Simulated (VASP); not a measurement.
# Mn (P6_3/mmc) in VASP: notebook

The runs below take Mn through single point, with PBE.

Program: VASP 6.6.1. These are calculated values, not measurements. Logs are shortened: lines on timing, memory, paths and dates and some standing lists are left out, and cuts for length are marked.

### 1 The cell of the first run

Symmetry: P6_3/mmc, No. 194, hexagonal system. Conventional cell: a = 1.975 Å, b = 1.975 Å, c = 3.168 Å, α = 90.00°, β = 90.00°, γ = 120.00°. Mn (site symmetry -6m2) has 12 Mn at 1.95 to 1.98 Å within 2.6 Å.

### 2 Single point, PBE (volume scaled by 0.5)

File INCAR:

```
SYSTEM = Mn
PREC = Accurate
ENCUT = 520
EDIFF = 1E-7
ISMEAR = -1
SIGMA = 0.05
LREAL = .FALSE.
LASPH = .TRUE.
NELM = 60
ALGO = Normal
ISIF = 2
LWAVE = .FALSE.
LCHARG = .FALSE.
GGA = PE
NBANDS = 20
```

File KPOINTS:

```
regular mesh
0
G
  17 17 9
  0 0 0
```

File POSCAR:

```
Mn
1.0
    1.9753601800      0.0000000000      0.0000000000
   -0.9876800900      1.7107120975      0.0000000000
    0.0000000000      0.0000000000      3.1681091864
Mn
2
Direct
    0.3333333333      0.6666666667      0.2500000000
    0.6666666667      0.3333333333      0.7500000000
```

Potentials or basis: VASP PAW PBE potentials, release 64 (Mn_pv).

Run with:

```
$ cat potpaw_PBE.64/Mn_pv/POTCAR > POTCAR
$ mpirun -np 1 vasp_std > vasp.out
```

OUTCAR:

```text
SYSTEM = Mn
   PREC = Accurate
   ENCUT = 520
   EDIFF = 1E-7
   ISMEAR = -1
   LREAL = .FALSE.
   LASPH = .TRUE.
   NELM = 60
   ISIF = 2
   GGA = PE

 ion  position               nearest neighbor table
   1  0.333  0.667  0.250-   2 1.95   2 1.95   2 1.95   2 1.95   2 1.95   2 1.95   2 2.78   2 2.78
                             2 2.78   2 2.78   2 2.78   2 2.78
   2  0.667  0.333  0.750-   1 1.95   1 1.95   1 1.95   1 1.95   1 1.95   1 1.95   1 2.78   1 2.78
                             1 2.78   1 2.78   1 2.78   1 2.78

  LATTYP: Found a hexagonal cell.
 ALAT       =     1.9753601800
 C/A-ratio  =     1.6038134303

  Lattice vectors:

 A1 = (   1.9753601800,   0.0000000000,   0.0000000000)
 A2 = (  -0.9876800900,   1.7107120975,   0.0000000000)
 A3 = (   0.0000000000,   0.0000000000,   3.1681091864)

Analysis of symmetry for initial positions (statically):
=====================================================================
 Subroutine PRICEL returns:
 Original cell was already a primitive cell.

 Routine SETGRP: Setting up the symmetry group for a
 hexagonal supercell.

 Subroutine GETGRP returns: Found 24 space group operations
 (whereof 12 operations were pure point group operations)
 out of a pool of 24 trial point group operations.

The static configuration has the point symmetry D_3d.
 The point group associated with its full space group is D_6h.

Analysis of symmetry for dynamics (positions and initial velocities):
=====================================================================
 Subroutine PRICEL returns:
 Original cell was already a primitive cell.

 Routine SETGRP: Setting up the symmetry group for a
 hexagonal supercell.

 Subroutine GETGRP returns: Found 24 space group operations
 (whereof 12 operations were pure point group operations)
 out of a pool of 24 trial point group operations.

The dynamic configuration has the point symmetry D_3d.
 The point group associated with its full space group is D_6h.

 Subroutine INISYM returns: Found 24 space group operations
 (whereof 12 operations are pure point group operations),
 and found     1 'primitive' translations

----------------------------------------------------------------------------------------

                                     Primitive cell

[... 83 lines left out ...]
   ICHARG =      2    charge: 1-file 2-atom 10-const
   ISPIN  =      1    spin polarized calculation?
   LNONCOLLINEAR =      F non collinear calculations
   LSORBIT =      F    spin-orbit coupling
   LASPH  =      T    aspherical Exc in radial PAW
   ENCUT  =  520.0 eV  38.22 Ry    6.18 a.u.   3.67  3.67  5.89*2*pi/ulx,y,z
   NELM   =     60;   NELMIN=  2; NELMDL= -5     # of ELM steps
   EDIFF  = 0.1E-06   stopping-criterion for ELM
   LREAL  =      F    real-space projection
   EDIFFG = 0.1E-05   stopping-criterion for IOM
   NSW    =      0    number of steps for IOM
   IBRION =     -1    ionic relax: 0-MD 1-quasi-New 2-CG
   NFREE  =      0    steps in history (QN), initial steepest desc. (CG)
   ISIF   =      2    stress and relaxation
   ISYM   =      2    0-nonsym 1-usesym 2-fastsym
   POTIM  = 0.5000    time-step for ionic-motion
   TEBEG  =    0.0;   TEEND  =   0.0 temperature during run
   PSTRESS=    0.0 pullay stress
   NELECT =      26.0000    total number of electrons
   NUPDOWN=      -1.0000    fix difference up-down
   EMIN   =  10.00;   EMAX   =-10.00  energy-range for DOS
   EFERMI =   0.00;   METHOD = LEGACY
   ISMEAR =    -1;   SIGMA  =   0.05  broadening in eV -4-tet -1-fermi 0-gaus
   EFERMI_NEDOS =   21; number of points for ismear=-14 and -15
   IALGO  =     38    algorithm
   IMIX   =      4    mixing-type and parameters
     AMIX     =   0.40;   BMIX     =  1.00
     AMIX_MAG =   1.60;   BMIX_MAG =  1.00
  volume/ion in A,a.u.               =       5.35        36.12
  Fermi-wavevector in a.u.,A,eV,Ry     =   2.200517  4.158375 65.883182  4.842277
  Thomas-Fermi vector in A             =   3.163125
   LORBIT       =      0    0 simple, 1 ext, 2 COOP (PROOUT), +10 PAW based schemes
   GGA     = PE    functional components
   LHFCALC =     F    Hartree Fock is set to
   AEXX    =    0.0000 exact exchange contribution
   IVDW    =     0    specifies the selected vdW correction
   LEPSILON=     F    determine dielectric tensor
   LRPA    =     F    only Hartree local field effects (RPA)
 non-spin polarized calculation
  energy-cutoff  :      520.00
  volume of cell :       10.71
 maximum number of plane-waves:       300
 NGX is ok and might be reduce to    16
   NGX =  7   NGY =  7   NGZ = 11

 number of electron      26.0000004 magnetization

 Free energy of the ion-electron system (eV)
  ---------------------------------------------------
  ext. energy  EPLUGINS =         0.00000000
  ---------------------------------------------------
  free energy    TOTEN  =        -2.19059530 eV

  energy without entropy =       -2.18388163  energy(sigma->0) =       -2.18723847

 E-fermi :  24.1950     XC(G=0): -18.7708

 val. band max:       24.1683137696   @ k =   0.3529   0.0588   0.1111
 cond. band min:      24.2163825852   @ k =   0.2941   0.1176   0.4444
 fundamental gap:      0.0480688156
 Fermi energy:        24.1949683570

 k-point     1 :       0.0000    0.0000    0.0000
  band No.  band energies     occupation
      1     -28.1722      2.00000
      2     -22.9845      2.00000
      3     -22.9845      2.00000
      4     -22.2508      2.00000
      5     -22.2508      2.00000
      6     -22.1343      2.00000
[... 541 lines left out ...]
     19      44.9796      0.00000
     20      49.2448      0.00000

 [... further k-points ...]

------------------------ aborting loop because EDIFF is reached ----------------------------------------

  FORCE on cell =-STRESS in cart. coord.  units (eV):
  Direction    XX          YY          ZZ          XY          YZ          ZX
  --------------------------------------------------------------------------------------
  -------------------------------------------------------------------------------------
  Total       57.7073890     57.7073890     58.1811080      0.0000000     -0.0000000      0.0000000
  in kB     8636.1195393   8636.1195393   8707.0133071      0.0000000     -0.0000000      0.0000000
  external PRESSURE =    8659.7507952 kB  Pullay stress =       0.0000000 kB

 VOLUME and BASIS-vectors are now :
 -----------------------------------------------------------------------------
  energy-cutoff  :      520.00
  volume of cell :       10.71
      direct lattice vectors                 reciprocal lattice vectors
     1.975360180  0.000000000  0.000000000     0.506236792  0.292275948  0.000000000
    -0.987680090  1.710712098  0.000000000     0.000000000  0.584551896  0.000000000
     0.000000000  0.000000000  3.168109186     0.000000000  0.000000000  0.315645687

 POSITION                                       TOTAL-FORCE (eV/Angst)
 -----------------------------------------------------------------------------------
     -0.00000      1.14047      0.79203        -0.000000      0.000000      0.000000
      0.98768      0.57024      2.37608         0.000000     -0.000000      0.000000
 -----------------------------------------------------------------------------------
    total drift:                               -0.000000      0.000000     -0.000000

  FREE ENERGIE OF THE ION-ELECTRON SYSTEM (eV)
  ---------------------------------------------------
  free  energy   TOTEN  =        -2.1905952990 eV

  energy  without entropy=       -2.1838816311  energy(sigma->0) =       -2.18723847
```

Run time: 18 s. Hardware: 1 thread of Intel Xeon 6975P-C, shared host; peak memory 0.14 GiB.

The run converged, but its numbers aren't listed here, since they failed a check.

Caveat: the cell differs from its parent crystal (volume scaled by 0.5); the run has no spin polarisation.

### 3 Single point, PBE

This run uses another cell than the first one, of 6.21 Å³/atom, 1.160 times its volume.

File INCAR:

```
PREC = Accurate
ENCUT = 520
EDIFF = 1E-6
ISMEAR = -1
SIGMA = 0.05
LREAL = F
LASPH = T
NELM = 100
ALGO = Normal
ISIF = 2
LWAVE = F
LCHARG = F
GGA = PE
NBANDS = 20
```

File KPOINTS:

```
Automatic mesh
0
Gamma
  17 17 9
```

File POSCAR:

```
Mn
1.0
    2.0737299657      0.0000000000      0.0000000000
   -1.0368649829      1.7959028309      0.0000000000
    0.0000000000      0.0000000000      3.3346197116
Mn
2
Direct
    0.3333333333      0.6666666667      0.2500000000
    0.6666666667      0.3333333333      0.7500000000
```

Potentials or basis: VASP PAW PBE potentials, release 64 (Mn_pv).

Run with:

```
$ cat potpaw_PBE.64/Mn_pv/POTCAR > POTCAR
$ mpirun -np 1 vasp_std > vasp.out
```

Wall time 22 s (1 thread of Intel Xeon 6975P-C, shared host); peak memory 0.15 GiB.

It converged, with:

| Property | Result |
| --- | --- |
| Free energy | -9.2641 eV |
| Pressure | 495.3 GPa |
| Band gap on the k mesh | zero (band 13 reaches 22.73 eV, above the bottom of band 14 at 18.57 eV) |

Stress tensor (GPa, compression positive):
```
494.70   0.00   0.00
  0.00 494.70   0.00
  0.00   0.00 496.37
```

Levels at points of the mesh, in eV from the Fermi level:
```csv
k point,band 11,band 12,band 13,band 14,band 15,band 16
"(0.00, 0.00, 0.00)",-2.32,-1.32,-1.32,-0.28,-0.28,3.15
```

Caveat: the run has no spin polarisation.

[end of part 1 of 2]
